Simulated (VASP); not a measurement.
A run of VASP 6.6.1 is set up as follows.

The input INCAR:

```
PREC = Accurate
ENCUT = 520
EDIFF = 1E-7
ISMEAR = 0
SIGMA = 0.15
LREAL = F
LASPH = T
NELM = 100
ALGO = Normal
ISIF = 2
LWAVE = F
LCHARG = F
NBANDS = 11
```

Contents of KPOINTS:

```
Automatic mesh
0
Gamma
  16 16 16
```

POSCAR

```
HCl
1.0
    0.0000000000      2.8059375000      2.6006250000
    2.8059375000      0.0000000000      2.6006250000
    2.8059375000      2.8059375000      0.0000000000
H Cl
1 1
Direct
    0.0000000000      0.0000000000      0.0000000000
    0.5000000000      0.5000000000      0.5000000000
```

Potentials or basis: VASP PAW LDA potentials, release 64 (H, Cl).

Launch:

```sh
$ cat potpaw_LDA.64/H/POTCAR potpaw_LDA.64/Cl/POTCAR > POTCAR
$ mpirun -np 1 vasp_std > vasp.out
```

**Question.** What does it give for the pressure?

**Answer.** -11.4 GPa.

**Question.** Predict the band gap on the k mesh.

**Answer.** Zero (bands 4 and 5 overlap by 0.13 eV).

Stress tensor (GPa, compression positive):
```
 -9.41   0.00   0.00
  0.00  -9.41   0.00
  0.00   0.00 -15.49
```

Caveat: the cell differs from its parent crystal (strain +0.025 along x and y, -0.050 along z); the stress differs along the axes, from -15 to -9 GPa; the nearest neighbours stand farther apart than a usual bond; semilocal functionals underestimate gaps, and a narrow one can read as zero.

Cost: the LDA single point behind this (2 atoms in its input) needed 55 s on one MPI rank of Intel Xeon 6975P-C (Granite Rapids). The host was shared with other jobs, which can slow a run.
